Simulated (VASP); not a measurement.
# VBr2O (P-1) in VASP: further runs

VBr2O is run at these levels: LDA+U; tasks: single point.

Program: VASP 6.6.1. These are calculated values, not measurements. Logs are shortened: lines on timing, memory, paths and dates and some standing lists are left out, and cuts for length are marked.

## Step 1: The cell of the first run

The typed cell holds 4 atoms: a = 3.604 Å, b = 3.667 Å, c = 7.033 Å, α = 75.12°, β = 75.70°, γ = 89.98°.

## Step 2: Single point, LDA+U, collinear spin, ferromagnetic start

Input file INCAR:

```
SYSTEM = VBr2O
PREC = Accurate ; ENCUT = 520
EDIFF = 1E-6 ; ISMEAR = 0
SIGMA = 0.05 ; LREAL = .False.
LASPH = .True. ; NELM = 150
ALGO = Normal ; ISIF = 2
LWAVE = .False. ; LCHARG = .False.
ISPIN = 2 ; MAGMOM = 0 0 0 1
LORBIT = 11 ; LMAXMIX = 4
LDAU = .True. ; LDAUTYPE = 2
LDAUL = -1 -1 2 ; LDAUU = 0 0 4
LDAUJ = 0 0 0 ; LDAUPRINT = 1
GGA = CA ; NBANDS = 28
```

Input file KPOINTS:

```
regular mesh
0
Gamma
  6 5 3
  0 0 0
```

Input file POSCAR:

```
VBr2O
1.0
    3.6039328900      0.0000000000      0.0000000000
    0.0009709600      3.6672203600      0.0000000000
    1.7373650000      1.8053393200      6.5712065600
Br O V
2 1 1
Direct
    0.8699774200      0.3673161700      0.2693266200
    0.1300225800      0.6326838300      0.7306733800
    0.5000000000      0.0000000000      0.0000000000
    0.0000000000      0.0000000000      0.0000000000
```

Potentials or basis: VASP PAW LDA potentials, release 64 (Br, O, V_sv).

On the command line:

```console
$ cat potpaw_LDA.64/Br/POTCAR potpaw_LDA.64/O/POTCAR potpaw_LDA.64/V_sv/POTCAR > POTCAR
$ mpirun -np 1 vasp_std > vasp.out
```

OUTCAR:

```text
SYSTEM = VBr2O
   PREC = Accurate
   ENCUT = 520
   EDIFF = 1E-6
   ISMEAR = 0
   LREAL = .False.
   LASPH = .True.
   NELM = 150
   ISIF = 2
   ISPIN = 2
   LORBIT = 11
   GGA = CA

 ion  position               nearest neighbor table
   1  0.870  0.367  0.269-   4 2.55   4 2.55
   2  0.130  0.633  0.731-   4 2.55   4 2.55
   3  0.500  0.000  0.000-   4 1.80   4 1.80
   4  0.000  0.000  0.000-   3 1.80   3 1.80   1 2.55   2 2.55   1 2.55   2 2.55

  LATTYP: Found a triclinic cell.
 ALAT       =     8.6584911425
 B/A-ratio  =     0.4162310535
 C/A-ratio  =     0.4235403638
 COS(alpha) =     0.0002647673
 COS(beta)  =     0.2086683959
 COS(gamma) =     0.6168855291

  Lattice vectors:

 A1 = (   5.3412978900,   1.8053393200,   6.5712065600)
 A2 = (   3.6039328900,   0.0000000000,   0.0000000000)
 A3 = (   0.0009709600,   3.6672203600,   0.0000000000)

Analysis of symmetry for initial positions (statically):
=====================================================================
 Subroutine PRICEL returns:
 Original cell was already a primitive cell.

 Routine SETGRP: Setting up the symmetry group for a
 triclinic supercell.

 Subroutine GETGRP returns: Found  2 space group operations
 (whereof  2 operations were pure point group operations)
 out of a pool of  2 trial point group operations.

The static configuration has the point symmetry S_2 .

Analysis of symmetry for dynamics (positions and initial velocities):
=====================================================================
 Subroutine PRICEL returns:
 Original cell was already a primitive cell.

 Routine SETGRP: Setting up the symmetry group for a
 triclinic supercell.

 Subroutine GETGRP returns: Found  2 space group operations
 (whereof  2 operations were pure point group operations)
 out of a pool of  2 trial point group operations.

The dynamic configuration has the point symmetry S_2 .

Analysis of structural, dynamic, and magnetic symmetry:
=====================================================================
 Subroutine PRICEL returns:
 Original cell was already a primitive cell.

 Routine SETGRP: Setting up the symmetry group for a
 triclinic supercell.

 Subroutine GETGRP returns: Found  2 space group operations
 (whereof  2 operations were pure point group operations)
 out of a pool of  2 trial point group operations.

The overall configuration has the point symmetry S_2 .

 Subroutine INISYM returns: Found  2 space group operations
 (whereof  2 operations are pure point group operations),
 and found     1 'primitive' translations

----------------------------------------------------------------------------------------

                                     Primitive cell

  volume of cell :      86.8478

  direct lattice vectors                    reciprocal lattice vectors
     3.603932890  0.000000000  0.000000000     0.277474645 -0.000073466 -0.073341494
     0.000970960  3.667220360  0.000000000     0.000000000  0.272686095 -0.074916368
     1.737365000  1.805339320  6.571206560     0.000000000  0.000000000  0.152179054

  length of vectors
     3.603932890  3.667220489  7.032669682     0.287003761  0.282789973  0.152179054

  position of ions in fractional coordinates (direct lattice)
     0.869977420  0.367316170  0.269326620
     0.130022580  0.632683830  0.730673380
     0.500000000  0.000000000  0.000000000
[... 77 lines left out ...]
   LASPH  =      T    aspherical Exc in radial PAW
   ENCUT  =  520.0 eV  38.22 Ry    6.18 a.u.   6.70  6.82 13.08*2*pi/ulx,y,z
   NELM   =    150;   NELMIN=  2; NELMDL= -5     # of ELM steps
   EDIFF  = 0.1E-05   stopping-criterion for ELM
   LREAL  =      F    real-space projection
   EDIFFG = 0.1E-04   stopping-criterion for IOM
   NSW    =      0    number of steps for IOM
   IBRION =     -1    ionic relax: 0-MD 1-quasi-New 2-CG
   NFREE  =      0    steps in history (QN), initial steepest desc. (CG)
   ISIF   =      2    stress and relaxation
   ISYM   =      2    0-nonsym 1-usesym 2-fastsym
   POTIM  = 0.5000    time-step for ionic-motion
   TEBEG  =    0.0;   TEEND  =   0.0 temperature during run
   PSTRESS=    0.0 pullay stress
   NELECT =      33.0000    total number of electrons
   NUPDOWN=      -1.0000    fix difference up-down
   EMIN   =  10.00;   EMAX   =-10.00  energy-range for DOS
   EFERMI =   0.00;   METHOD = LEGACY
   ISMEAR =     0;   SIGMA  =   0.05  broadening in eV -4-tet -1-fermi 0-gaus
   EFERMI_NEDOS =   21; number of points for ismear=-14 and -15
   IALGO  =     38    algorithm
   IMIX   =      4    mixing-type and parameters
     AMIX     =   0.40;   BMIX     =  1.00
     AMIX_MAG =   1.60;   BMIX_MAG =  1.00
  volume/ion in A,a.u.               =      21.71       146.52
  Fermi-wavevector in a.u.,A,eV,Ry     =   1.185750  2.240743 19.129839  1.406004
  Thomas-Fermi vector in A             =   2.321937
   LORBIT       =     11    0 simple, 1 ext, 2 COOP (PROOUT), +10 PAW based schemes
 LDA+U is selected, type is set to LDAUTYPE =  2
   angular momentum for each species LDAUL =    -1   -1    2
   U (eV)           for each species LDAUU =   0.0  0.0  4.0
   J (eV)           for each species LDAUJ =   0.0  0.0  0.0
   GGA     = CA    functional components
   LHFCALC =     F    Hartree Fock is set to
   AEXX    =    0.0000 exact exchange contribution
   IVDW    =     0    specifies the selected vdW correction
   LEPSILON=     F    determine dielectric tensor
   LRPA    =     F    only Hartree local field effects (RPA)
 spin polarized calculation
 Gauss-broadening in eV      SIGMA  =   0.05
  energy-cutoff  :      520.00
  volume of cell :       86.85
 maximum number of plane-waves:      2354
   NGX = 13   NGY = 13   NGZ = 27

atom =   4  type =  3  l = 2

 onsite density matrix

spin component  1

  0.2211 -0.0000 -0.0001  0.0000 -0.0000
 -0.0000  0.2706  0.0000 -0.0000 -0.0001
 -0.0001  0.0000  0.7742 -0.0001  0.2271
  0.0000 -0.0000 -0.0001  0.2243 -0.0000
 -0.0000 -0.0001  0.2271 -0.0000  0.5106

spin component  2

  0.1513 -0.0000  0.0000  0.0000 -0.0000
 -0.0000  0.2074  0.0001  0.0000 -0.0001
  0.0000  0.0001  0.1053  0.0000 -0.1281
  0.0000  0.0000  0.0000  0.1500  0.0000
 -0.0000 -0.0001 -0.1281  0.0000  0.2604

 occupancies and eigenvectors

  o =  0.0330  v =  0.0000  0.0000  0.0000  0.0000  0.0000  0.0000  0.0001 -0.8712  0.0001 -0.4910      0.0000  0.0000  0.0000  0.0000  0.0000  0.0000  0.0000  0.0000  0.0000  0.0000
  o =  0.1500  v =  0.0000  0.0000  0.0000  0.0000  0.0000  0.0180  0.0002 -0.0001 -0.9998 -0.0001      0.0000  0.0000  0.0000  0.0000  0.0000  0.0000  0.0000  0.0000  0.0000  0.0000
  o =  0.1513  v =  0.0000  0.0000  0.0000  0.0000  0.0000  0.9998  0.0005  0.0000  0.0180  0.0000      0.0000  0.0000  0.0000  0.0000  0.0000  0.0000  0.0000  0.0000  0.0000  0.0000
  o =  0.2074  v =  0.0000  0.0000  0.0000  0.0000  0.0000 -0.0005  1.0000 -0.0004  0.0001  0.0008      0.0000  0.0000  0.0000  0.0000  0.0000  0.0000  0.0000  0.0000  0.0000  0.0000
  o =  0.2211  v =  0.9999  0.0009  0.0001 -0.0120  0.0000  0.0000  0.0000  0.0000  0.0000  0.0000      0.0000  0.0000  0.0000  0.0000  0.0000  0.0000  0.0000  0.0000  0.0000  0.0000
  o =  0.2243  v = -0.0120 -0.0004 -0.0001 -0.9999 -0.0001  0.0000  0.0000  0.0000  0.0000  0.0000      0.0000  0.0000  0.0000  0.0000  0.0000  0.0000  0.0000  0.0000  0.0000  0.0000
  o =  0.2706  v = -0.0009  1.0000 -0.0005 -0.0004  0.0010  0.0000  0.0000  0.0000  0.0000  0.0000      0.0000  0.0000  0.0000  0.0000  0.0000  0.0000  0.0000  0.0000  0.0000  0.0000
  o =  0.3326  v =  0.0000  0.0000  0.0000  0.0000  0.0000 -0.0000 -0.0009 -0.4910  0.0000  0.8712      0.0000  0.0000  0.0000  0.0000  0.0000  0.0000  0.0000  0.0000  0.0000  0.0000
  o =  0.3798  v =  0.0000 -0.0012 -0.4990 -0.0000  0.8666  0.0000  0.0000  0.0000  0.0000  0.0000      0.0000  0.0000  0.0000  0.0000  0.0000  0.0000  0.0000  0.0000  0.0000  0.0000
  o =  0.9049  v = -0.0001 -0.0000  0.8666 -0.0001  0.4990  0.0000  0.0000  0.0000  0.0000  0.0000      0.0000  0.0000  0.0000  0.0000  0.0000  0.0000  0.0000  0.0000  0.0000  0.0000

 number of electron      32.9999997 magnetization       0.9997958

 Free energy of the ion-electron system (eV)
  ---------------------------------------------------
  ext. energy  EPLUGINS =         0.00000000
  ---------------------------------------------------
  free energy    TOTEN  =       -22.03196662 eV

  energy without entropy =      -22.03196662  energy(sigma->0) =      -22.03196662

 E-fermi :   1.7839     XC(G=0):  -9.5570

 val. band max:        1.5296556573   @ k =   0.0000   0.0000   0.0000
 cond. band min:       2.2039386547   @ k =   0.0000   0.0000   0.0000
 fundamental gap:      0.6742829974
 Fermi energy:         1.7838823718

 spin component 1

 k-point     1 :       0.0000    0.0000    0.0000
  band No.  band energies     occupation
      1     -63.3737      1.00000
      2     -37.8429      1.00000
      3     -37.4738      1.00000
      4     -37.4655      1.00000
      5     -16.0465      1.00000
      6     -12.7387      1.00000
[... 1481 lines left out ...]
     27      12.3464      0.00000
     28      12.7422      0.00000

 [... further k-points ...]
[... 5 lines left out ...]
  --------------------------------------------------------------------------------------
  -------------------------------------------------------------------------------------
  Total       -0.9107274     -1.3147275     -1.0376218     -0.0040813      0.0105272      0.0117620
  in kB      -16.8011941    -24.2542308    -19.1421564     -0.0752923      0.1942073      0.2169869
  external PRESSURE =     -20.0658604 kB  Pullay stress =       0.0000000 kB

 VOLUME and BASIS-vectors are now :
 -----------------------------------------------------------------------------
  energy-cutoff  :      520.00
  volume of cell :       86.85
      direct lattice vectors                 reciprocal lattice vectors
     3.603932890  0.000000000  0.000000000     0.277474645 -0.000073466 -0.073341494
     0.000970960  3.667220360  0.000000000     0.000000000  0.272686095 -0.074916368
     1.737365000  1.805339320  6.571206560     0.000000000  0.000000000  0.152179054

 POSITION                                       TOTAL-FORCE (eV/Angst)
 -----------------------------------------------------------------------------------
      3.60362      1.83326      1.76980         0.000019      0.000277     -0.108612
      1.73865      3.63930      4.80141        -0.000019     -0.000277      0.108612
      1.80197      0.00000      0.00000        -0.000000      0.000000      0.000000
      0.00000      0.00000      0.00000         0.000000      0.000000      0.000000
 -----------------------------------------------------------------------------------
    total drift:                                0.000000     -0.000000     -0.000000

  FREE ENERGIE OF THE ION-ELECTRON SYSTEM (eV)
  ---------------------------------------------------
  free  energy   TOTEN  =       -22.0319666153 eV

  energy  without entropy=      -22.0319666153  energy(sigma->0) =      -22.03196662

 total charge

# of ion       s       p       d       tot
------------------------------------------
    1        1.617   3.220   0.019   4.856
    2        1.617   3.220   0.019   4.856
    3        1.573   3.442   0.000   5.016
    4        2.273   6.299   2.845  11.417
--------------------------------------------------
tot          7.079  16.182   2.883  26.144

 magnetization (x)

# of ion       s       p       d       tot
------------------------------------------
    1       -0.001  -0.045   0.003  -0.043
    2       -0.001  -0.045   0.003  -0.043
    3       -0.003  -0.100   0.000  -0.103
    4        0.012   0.009   1.123   1.145
--------------------------------------------------
tot          0.008  -0.181   1.129   0.955
```

It took 93 s on 1 thread of Intel Xeon 6975P-C (Granite Rapids), shared host; peak memory 0.29 GiB.

Results:

* Free energy: -22.0320 eV
* Pressure: -2.0 GPa
* Largest force: 0.109 eV/Å
* Band gap on the k mesh: 0.67 eV, direct
* Net moment: 1.00 μB per cell
* Site moments: Br -0.04; O -0.10; V +1.15 μB
* Valence electrons inside the program's atomic spheres: Br 4.86; O 5.02; V 11.42

Forces in eV/Å, atoms in the order of the input:
```
Br   0.000  0.000 -0.109
Br   0.000  0.000  0.109
O    0.000  0.000  0.000
V    0.000  0.000  0.000
```

Eigenvalues of the final occupation matrices:
```tsv
site	spin	trace	eigenvalues
site 4 d	1	2.00	0.22 0.22 0.27 0.38 0.90
site 4 d	2	0.87	0.03 0.15 0.15 0.21 0.33
```

A k mesh can miss the band edges. The state reached can hang on the start; a lower one may exist.

## Step 3: Single point, LDA+U, collinear spin, ferrimagnetic start

Input file INCAR:

```
PREC = Accurate ; ENCUT = 520
EDIFF = 1E-6 ; ISMEAR = 0
SIGMA = 0.05 ; LREAL = F
LASPH = T ; NELM = 150
ALGO = Normal ; ISIF = 2
LWAVE = F ; LCHARG = T
ISPIN = 2 ; MAGMOM = -0.08 -0.08 -0.16 1.02
LORBIT = 11 ; LMAXMIX = 4
LDAU = T ; LDAUTYPE = 2
LDAUL = -1 -1 2 ; LDAUU = 0 0 4
LDAUJ = 0 0 0 ; LDAUPRINT = 1
LELF = T ; LVHAR = T
NBANDS = 28
```

Input file KPOINTS:

```
Automatic mesh
0
Gamma
  6 5 3
```

POSCAR is that of step 2.

Potentials or basis: VASP PAW LDA potentials, release 64 (Br, O, V_sv).

On the command line:

```console
$ cat potpaw_LDA.64/Br/POTCAR potpaw_LDA.64/O/POTCAR potpaw_LDA.64/V_sv/POTCAR > POTCAR
$ mpirun -np 1 vasp_std > vasp.out
```

Wall time 1.7 min (1 thread of Intel Xeon 6975P-C (Granite Rapids), shared host); peak memory 0.29 GiB.

The run converged. Its results:

| Property | Result |
| --- | --- |
| Free energy | -22.0320 eV |
| Pressure | -2.0 GPa |
| Largest force | 0.109 eV/Å |
| Band gap on the k mesh | 0.67 eV, direct |
| Net moment | 1.00 μB per cell |
| Site moments | Br -0.04; O -0.10; V +1.15 μB |
| Valence electrons inside the program's atomic spheres | Br 4.86; O 5.02; V 11.42 |

Forces on the atoms (eV/Å):
```
Br   0.000  0.000 -0.109
Br   0.000  0.000  0.109
O    0.000  0.000  0.000
V    0.000  0.000  0.000
```

Stress tensor (GPa, compression positive):
```
-1.68 -0.01  0.02
-0.01 -2.43  0.02
 0.02  0.02 -1.91
```

Levels at points of the mesh, in eV from the valence-band top:
Spin up:
| k point | band 15 | band 16 | band 17 | band 18 | band 19 | band 20 |
| --- | --- | --- | --- | --- | --- | --- |
| (0.00, 0.00, 0.00) | -0.48 | -0.45 | 0.00 | 0.67 | 1.37 | 2.17 |
| (0.50, 0.00, 0.00) | -1.14 | -1.10 | -1.04 | 2.74 | 3.08 | 3.13 |
Spin down:
```tsv
k point	band 14	band 15	band 16	band 17	band 18	band 19
(0.00, 0.00, 0.00)	-0.53	-0.52	-0.05	1.66	2.04	2.16
(0.50, 0.00, 0.00)	-1.17	-1.14	-1.03	2.31	3.40	3.87
```

Eigenvalues of the final occupation matrices:
| site | spin | trace | eigenvalues |
| --- | --- | --- | --- |
| site 4 d | 1 | 2.00 | 0.22 0.22 0.27 0.38 0.90 |
| site 4 d | 2 | 0.87 | 0.03 0.15 0.15 0.21 0.33 |

A k mesh can miss the band edges. The state reached can hang on the start; a lower one may exist.
